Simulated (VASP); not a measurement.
# Ga (I4/mmm) in VASP: a series of runs

The runs below take Ga through electric field gradients, with LDA.

Program: VASP 6.6.1. These are calculated values, not measurements. Logs are shortened: lines on timing, memory, paths and dates and some standing lists are left out, and cuts for length are marked.

### 1 The cell of the first run

It takes space group I4/mmm (No. 139, tetragonal). The conventional cell has a = 2.789 Å, b = 2.789 Å, c = 4.428 Å, α = 90.00°, β = 90.00°, γ = 90.00°. Ga (site symmetry 4/mmm) has 12 Ga at 2.79 to 2.97 Å within 3.7 Å.

### 2 Electric field gradients, LDA (17.22 Å³/atom)

The input, INCAR:

```
SYSTEM = Ga
PREC     = Accurate       ! precision mode
ENCUT    = 520            ! plane-wave cutoff, eV
EDIFF    = 1E-8           ! SCF threshold, eV
ISMEAR   = -1             ! smearing method
SIGMA    = 0.05           ! smearing width, eV
LREAL    = .FALSE.        ! projectors in reciprocal space
LASPH    = .TRUE.         ! aspherical terms in the spheres
NELM     = 60             ! most SCF steps
ALGO     = Normal         ! electronic algorithm
ISIF     = 2              ! what is computed and relaxed
LWAVE    = .FALSE.        ! write WAVECAR
LCHARG   = .FALSE.        ! write CHGCAR
LEFG     = .TRUE.       
ISYM     = 0            
NBANDS   = 12             ! bands
```

The input, KPOINTS:

```
Automatic mesh
0
G
  14 14 16
  0 0 0
```

The input, POSCAR:

```
Ga
1.0
   -1.3945768973      1.3945768973      2.2140398177
    1.3945768973     -1.3945768973      2.2140398177
    1.3945768973      1.3945768973     -2.2140398177
Ga
1
Direct
    0.0000000000      0.0000000000      0.0000000000
```

Potentials or basis: VASP PAW LDA potentials, release 64 (Ga_d).

On the command line:

```sh
$ cat potpaw_LDA.64/Ga_d/POTCAR > POTCAR
$ mpirun -np 1 vasp_std > vasp.out
```

OUTCAR:

```text
SYSTEM = Ga
   PREC = Accurate
   ENCUT = 520
   EDIFF = 1E-8
   ISMEAR = -1
   LREAL = .FALSE.
   LASPH = .TRUE.
   NELM = 60
   ISIF = 2
   ISYM = 0

 ion  position               nearest neighbor table
   1  0.000  0.000  0.000-

IMPORTANT INFORMATION: All symmetrisations will be switched off!
NOSYMM: (Re-)initialisation of all symmetry stuff for point group C_1.

----------------------------------------------------------------------------------------

                                     Primitive cell

  volume of cell :      17.2239

  direct lattice vectors                    reciprocal lattice vectors
    -1.394576897  1.394576897  2.214039818     0.000000000  0.358531682  0.225831530
     1.394576897 -1.394576897  2.214039818     0.358531682  0.000000000  0.225831530
     1.394576897  1.394576897 -2.214039818     0.358531682  0.358531682  0.000000000

  length of vectors
     2.965073652  2.965073652  2.965073652     0.423727326  0.423727326  0.507040367

  position of ions in fractional coordinates (direct lattice)
     0.000000000  0.000000000  0.000000000

  ion indices of the primitive-cell ions
   primitive index   ion index
                 1           1

----------------------------------------------------------------------------------------

 KPOINTS: Automatic mesh

Automatic generation of k-mesh.
 Grid dimensions read from file:
 generate k-points for:   14   14   16

 Generating k-lattice:

  Cartesian coordinates                     Fractional coordinates (reciprocal lattice)
     0.000000000  0.025609406  0.016130824     0.071428571  0.000000000  0.000000000
     0.025609406  0.000000000  0.016130824     0.000000000  0.071428571  0.000000000
     0.022408230  0.022408230  0.000000000     0.000000000  0.000000000  0.062500000

  Length of vectors
     0.030266238  0.030266238  0.031690023

  Shift w.r.t. Gamma in fractional coordinates (k-lattice)
     0.000000000  0.000000000  0.000000000

 -----------------------------------------------------------------------------
|                                                                             |
|           W    W    AA    RRRRR   N    N  II  N    N   GGGG   !!!           |
|           W    W   A  A   R    R  NN   N  II  NN   N  G    G  !!!           |
|           W    W  A    A  R    R  N N  N  II  N N  N  G       !!!           |
|           W WW W  AAAAAA  RRRRR   N  N N  II  N  N N  G  GGG   !            |
|           WW  WW  A    A  R   R   N   NN  II  N   NN  G    G                |
|           W    W  A    A  R    R  N    N  II  N    N   GGGG   !!!           |
|                                                                             |
|     Your reciprocal lattice and k-lattice belong to different lattice       |
|     classes:                                                                |
|                                                                             |
|        The reciprocal lattice is body-centered tetragonal,                  |
|        whereas your k-lattice is base-centered monoclinic.                  |
|                                                                             |
|     Results are often still useful ...                                      |
|                                                                             |
 -----------------------------------------------------------------------------

 WARNING: IBZKPT: internal override: KBLOWUP is changed to .FALSE.
      ... skipping the blow-up phase ...

 Subroutine IBZKPT returns following result:
 ===========================================

 Found   1572 irreducible k-points:

 Following reciprocal coordinates:
            Coordinates               Weight
  0.000000  0.000000  0.000000      1.000000
  0.071429 -0.000000 -0.000000      2.000000
  0.142857 -0.000000  0.000000      2.000000
  0.214286 -0.000000  0.000000      2.000000
  0.285714 -0.000000  0.000000      2.000000
  0.357143  0.000000  0.000000      2.000000
[... 16 lines left out ...]
 -0.000000  0.142857  0.000000      2.000000
  0.071429  0.142857  0.000000      2.000000
 [... further k-points ...]
   k-points           NKPTS =   1572   k-points in BZ     NKDIM =   1572   number of bands    NBANDS=     12
   number of dos      NEDOS =    301   number of ions     NIONS =      1
   total plane-waves  NPLWV =  13824
   dimension x,y,z NGX =    24 NGY =   24 NGZ =   24
   dimension x,y,z NGXF=    48 NGYF=   48 NGZF=   48
   ions per type =               1
   NGX,Y,Z   is equivalent  to a cutoff of  13.46, 13.46, 13.46 a.u.
   NGXF,Y,Z  is equivalent  to a cutoff of  26.91, 26.91, 26.91 a.u.
 SYSTEM =  Ga
   PREC   = accura    normal or accurate (medium, high low for compatibility)
   ISTART =      0    job   : 0-new  1-cont  2-samecut
   ICHARG =      2    charge: 1-file 2-atom 10-const
   ISPIN  =      1    spin polarized calculation?
   LNONCOLLINEAR =      F non collinear calculations
   LSORBIT =      F    spin-orbit coupling
   LASPH  =      T    aspherical Exc in radial PAW
   ENCUT  =  520.0 eV  38.22 Ry    6.18 a.u.   5.51  5.51  5.51*2*pi/ulx,y,z
   NELM   =     60;   NELMIN=  2; NELMDL= -5     # of ELM steps
   EDIFF  = 0.1E-07   stopping-criterion for ELM
   LREAL  =      F    real-space projection
   EDIFFG = 0.1E-06   stopping-criterion for IOM
   NSW    =      0    number of steps for IOM
   IBRION =     -1    ionic relax: 0-MD 1-quasi-New 2-CG
   NFREE  =      0    steps in history (QN), initial steepest desc. (CG)
   ISIF   =      2    stress and relaxation
   ISYM   =      0    0-nonsym 1-usesym 2-fastsym
   POTIM  = 0.5000    time-step for ionic-motion
   TEBEG  =    0.0;   TEEND  =   0.0 temperature during run
   PSTRESS=    0.0 pullay stress
   NELECT =      13.0000    total number of electrons
   NUPDOWN=      -1.0000    fix difference up-down
   EMIN   =  10.00;   EMAX   =-10.00  energy-range for DOS
   EFERMI =   0.00;   METHOD = LEGACY
   ISMEAR =    -1;   SIGMA  =   0.05  broadening in eV -4-tet -1-fermi 0-gaus
   EFERMI_NEDOS =   21; number of points for ismear=-14 and -15
   IALGO  =     38    algorithm
   IMIX   =      4    mixing-type and parameters
     AMIX     =   0.40;   BMIX     =  1.00
     AMIX_MAG =   1.60;   BMIX_MAG =  1.00
  volume/ion in A,a.u.               =      17.22       116.23
  Fermi-wavevector in a.u.,A,eV,Ry     =   1.490548  2.816726 30.228498  2.221732
  Thomas-Fermi vector in A             =   2.603316
   LORBIT       =      0    0 simple, 1 ext, 2 COOP (PROOUT), +10 PAW based schemes
   GGA     = CA    functional components
   LHFCALC =     F    Hartree Fock is set to
   AEXX    =    0.0000 exact exchange contribution
   IVDW    =     0    specifies the selected vdW correction
   LEPSILON=     F    determine dielectric tensor
   LRPA    =     F    only Hartree local field effects (RPA)
 non-spin polarized calculation
  energy-cutoff  :      520.00
  volume of cell :       17.22
 maximum number of plane-waves:       474
 NGX is ok and might be reduce to    24

 number of electron      13.0000001 magnetization

 Free energy of the ion-electron system (eV)
  ---------------------------------------------------
  ext. energy  EPLUGINS =         0.00000000
  ---------------------------------------------------
  free energy    TOTEN  =        -3.56461814 eV

  energy without entropy =       -3.56199656  energy(sigma->0) =       -3.56330735

 E-fermi :   6.1991     XC(G=0): -11.7999

 val. band max:        6.1748772229   @ k =   0.0714  -0.3571   0.3125
 cond. band min:       6.2032432751   @ k =   0.3571  -0.0714   0.3750
 fundamental gap:      0.0283660522
 Fermi energy:         6.1990733284

 k-point     1 :       0.0000    0.0000    0.0000
  band No.  band energies     occupation
      1      -8.9906      2.00000
      2      -8.8509      2.00000
      3      -8.8507      2.00000
      4      -8.8257      2.00000
      5      -8.6799      2.00000
      6      -5.5836      2.00000
      7      19.2875      0.00000
      8      19.2878      0.00000
      9      19.3136      0.00000
     10      22.8699      0.00000
     11      22.8973      0.00000
     12      23.5363      0.00000

 k-point     2 :       0.0714   -0.0000   -0.0000
  band No.  band energies     occupation
      1      -8.9826      2.00000
      2      -8.8539      2.00000
      3      -8.8442      2.00000
      4      -8.8230      2.00000
      5      -8.6840      2.00000
      6      -5.4430      2.00000
      7      17.6014      0.00000
      8      18.8385      0.00000
      9      19.1164      0.00000
     10      21.8747      0.00000
     11      23.4760      0.00000
     12      23.9440      0.00000
[... 316 lines left out ...]
 k-point    24 :       0.0714    0.1429    0.0000
  band No.  band energies     occupation
      1      -8.9637      2.00000
      2      -8.8637      2.00000
      3      -8.8292      2.00000
      4      -8.7966      2.00000
      5      -8.6919      2.00000
      6      -4.7126      2.00000
      7      13.8383      0.00000
      8      16.2403      0.00000
      9      18.4179      0.00000
     10      21.6499      0.00000
     11      22.3134      0.00000
     12      24.5591      0.00000

 [... further k-points ...]
[... 5 lines left out ...]
  --------------------------------------------------------------------------------------
  -------------------------------------------------------------------------------------
  Total       -0.0286334     -0.0286336     -0.0479063     -0.0074526      0.0111329      0.0111330
  in kB       -2.6635073     -2.6635188     -4.4562845     -0.6932472      1.0355918      1.0356051
  external PRESSURE =      -3.2611035 kB  Pullay stress =       0.0000000 kB

 VOLUME and BASIS-vectors are now :
 -----------------------------------------------------------------------------
  energy-cutoff  :      520.00
  volume of cell :       17.22
      direct lattice vectors                 reciprocal lattice vectors
    -1.394576897  1.394576897  2.214039818     0.000000000  0.358531682  0.225831530
     1.394576897 -1.394576897  2.214039818     0.358531682  0.000000000  0.225831530
     1.394576897  1.394576897 -2.214039818     0.358531682  0.358531682  0.000000000

 POSITION                                       TOTAL-FORCE (eV/Angst)
 -----------------------------------------------------------------------------------
      0.00000      0.00000      0.00000         0.000000     -0.000000     -0.000000
 -----------------------------------------------------------------------------------
    total drift:                                0.000000     -0.000000     -0.000000

  FREE ENERGIE OF THE ION-ELECTRON SYSTEM (eV)
  ---------------------------------------------------
  free  energy   TOTEN  =        -3.5646181379 eV

  energy  without entropy=       -3.5619965580  energy(sigma->0) =       -3.56330735

 Electric field gradients (V/A^2)
---------------------------------------------------------------------
 ion       V_xx      V_yy      V_zz      V_xy      V_xz      V_yz
---------------------------------------------------------------------
   1     -10.659   -10.659    21.319    -0.035     0.170     0.170
---------------------------------------------------------------------

 Electric field gradients after diagonalization (V/A^2)
 (convention: |V_zz| > |V_xx| > |V_yy|)
----------------------------------------------------------------------
 ion       V_xx      V_yy      V_zz     asymmetry (V_yy - V_xx)/ V_zz
----------------------------------------------------------------------
   1     -10.696   -10.624    21.320       0.003
----------------------------------------------------------------------

           NMR quadrupolar parameters

 Cq : quadrupolar parameter    Cq=e*Q*V_zz/h
 eta: asymmetry parameters     (V_yy - V_xx)/ V_zz
 Q  : nuclear electric quadrupole moment in mb (millibarn)
----------------------------------------------------------------------
 ion       Cq(MHz)       eta       Q (mb)
----------------------------------------------------------------------
   1       0.052       0.003       1.000
----------------------------------------------------------------------
```

It took 1.9 min on 1 thread of Intel Xeon Platinum 8488C (Sapphire Rapids), shared host; peak memory 0.39 GiB.

What came out:

```
Free energy                             : -3.5646 eV
Pressure                                : -0.3 GPa
Band gap on the k mesh                  : zero (an odd number of electrons rules out a gap without spin polarisation)
Largest electric field gradient by atom : Ga +21.3 V/Å²
```

Stress tensor (GPa, compression positive):
```
-0.27 -0.07  0.10
-0.07 -0.27  0.10
 0.10  0.10 -0.45
```

Levels at points of the mesh, in eV from the Fermi level:
```csv
k point,band 4,band 5,band 6,band 7,band 8,band 9
"(0.00, 0.00, 0.00)",-15.02,-14.88,-11.78,13.09,13.09,13.11
"(0.50, 0.00, 0.00)",-14.84,-14.80,-5.05,-4.37,8.78,11.98
"(0.00, 0.50, 0.00)",-14.84,-14.80,-5.05,-4.37,8.78,11.98
"(0.50, 0.50, 0.00)",-14.84,-14.72,-2.33,-1.36,4.13,5.06
"(0.00, 0.00, 0.50)",-14.84,-14.72,-2.33,-1.36,4.13,5.06
"(0.50, 0.00, 0.50)",-14.84,-14.80,-5.05,-4.37,8.78,11.98
"(0.00, 0.50, 0.50)",-14.84,-14.80,-5.05,-4.37,8.78,11.98
"(0.50, 0.50, 0.50)",-14.80,-14.80,-3.90,-3.76,6.58,6.58
```

Electric field gradients, principal values (V/Å²):
```tsv
atom	least	middle	greatest (by size)
1 Ga	-10.624	-10.696	21.320
```

Caveat: without QUAD_EFG the Cq values of the log hold for a quadrupole moment of 1 mb, not for the nuclei.

(Part 1 of 2 ends here.)

The gap in the log of VASP goes by the Fermi energy; the results here count the filled bands.